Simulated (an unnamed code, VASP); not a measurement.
# One calculation of YN, two programs

POSCAR

```
YN
1.0
    0.0000000000      2.6337218759      2.6866596856
    2.6337218759      0.0000000000      2.6866596856
    2.6337218759      2.6337218759      0.0000000000
Y N
1 1
Direct
    0.0000000000      0.0000000000      0.0000000000
    0.2500000000      0.2500000000      0.2500000000
```

File INCAR.step1:

```
SYSTEM = YN
  ALGO = Normal
  EDIFF = 1E-5
  ENCUT = 660
  GGA = PE
  GGA_COMPAT = .False.
  ISMEAR = 0
  LASPH = .True.
  LCHARG = .False.
  LREAL = .False.
  LWAVE = .True.
  NBANDS = 15
  NELM = 120
  PREC = Accurate
  SIGMA = 0.01
```

The input INCAR.step2:

```
SYSTEM = YN
  ALGO = Normal
  EDIFF = 1E-6
  ENCUT = 660
  GGA_COMPAT = .False.
  ISIF = 2
  ISMEAR = 0
  ISTART = 1
  LASPH = .True.
  LCHARG = .False.
  LMIXTAU = .True.
  LREAL = .False.
  LWAVE = .False.
  METAGGA = R2SCAN
  NBANDS = 15
  NELM = 120
  PREC = Accurate
  SIGMA = 0.01
```

The input KPOINTS:

```
k-points
0
Gamma
  8 8 8
  0 0 0
```

Input for the unnamed code:

```yaml
crystal:
  lattice:
    - [0.0, 2.6337218759, 2.6866596856]
    - [2.6337218759, 0.0, 2.6866596856]
    - [2.6337218759, 2.6337218759, 0.0]
  atoms:
    - { symbol: "Y", position: [0.0, 0.0, 0.0] }
    - { symbol: "N", position: [0.25, 0.25, 0.25] }
kpoints:
  mp_grid: { grid: [8, 8, 8] }
  band_path:
    path:
      - [0.0, 0.0, 0.0]
      - [-0.5, -0.5, 0.0]
      - [-0.375, -0.375, 0.25]
      - [-0.375, 0.0, 0.375]
      - [0.0, 0.0, 0.5]
      - [-0.5, -0.25, 0.25]
    npoints: 1
hamiltonian:
  xc: r2scan
scf:
  occupations: { method: fixed }
  n_extra_bands: 4
output:
  forces: true
  stress: true
  eigenvalues: true
```

Change from the starting cell: uniaxial_z strain +2.0%.

Alike in both runs: task single point; functional r2SCAN; k mesh 8 × 8 × 8; no spin polarisation.

|  | VASP | unnamed code |
| --- | --- | --- |
| version | VASP 6.6.1 | unnamed code |
| potentials or method | VASP PAW PBE potentials, release 64 (Y_sv, N) | plane waves, PAW |
| plane-wave cutoff (eV) | 660 | 500 |
| occupations | gaussian, width 0.01 eV | fixed |
| valence electrons in the cell | 16 | 16 |

```csv
,VASP,unnamed code,unnamed code less VASP
gap on the k mesh at the Fermi level (eV),2.44,2.44,-0.001
pressure (GPa),-2.8,-2.3,+0.49
"traceless stress, the component that is largest in VASP (GPa)",-0.53,-0.52,+0.009
```

VASP's potentials were made for PBE, not for r2SCAN.
